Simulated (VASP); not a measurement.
Here is a VASP 6.6.1 calculation.

Contents of INCAR:

```
ALGO     = Normal         # electronic algorithm
EDIFF    = 1E-6           # SCF threshold, eV
ENCUT    = 520            # plane-wave cutoff, eV
GGA      = PE             # functional
ISIF     = 2              # what is computed and relaxed
ISMEAR   = -1             # smearing method
LASPH    = True           # aspherical terms in the spheres
LCHARG   = False          # write CHGCAR
LREAL    = False          # projectors in reciprocal space
LWAVE    = False          # write WAVECAR
NBANDS   = 13             # bands
NELM     = 100            # most SCF steps
PREC     = Accurate       # precision mode
SIGMA    = 0.08           # smearing width, eV
```

The input KPOINTS:

```
k-points
0
Gamma
  14 14 8
```

The input POSCAR:

```
Se
1.0
    3.6647948451      0.0000000000      0.0000000000
   -1.8323974225      3.1738054355      0.0000000000
    0.0000000000      0.0000000000      3.8366401481
Se
2
Direct
    0.3333333333      0.6666666667      0.2500000000
    0.6666666667      0.3333333333      0.7500000000
```

Potentials or basis: VASP PAW PBE potentials, release 64 (Se).

The run is started by

```sh
$ cat potpaw_PBE.64/Se/POTCAR > POTCAR
$ mpirun -np 1 vasp_std > vasp.out
```

(1) Estimate the pressure.

(2) Predict the band gap on the k mesh.

Answers

(1) 0.0 GPa.

(2) zero (bands 6 and 7 overlap by 2.12 eV).

The PBE single point behind this (2 atoms in its input) took 50 s (wall time) on one MPI rank of Intel Xeon Platinum 8488C (Sapphire Rapids). The host was shared with other jobs, which can slow a run.
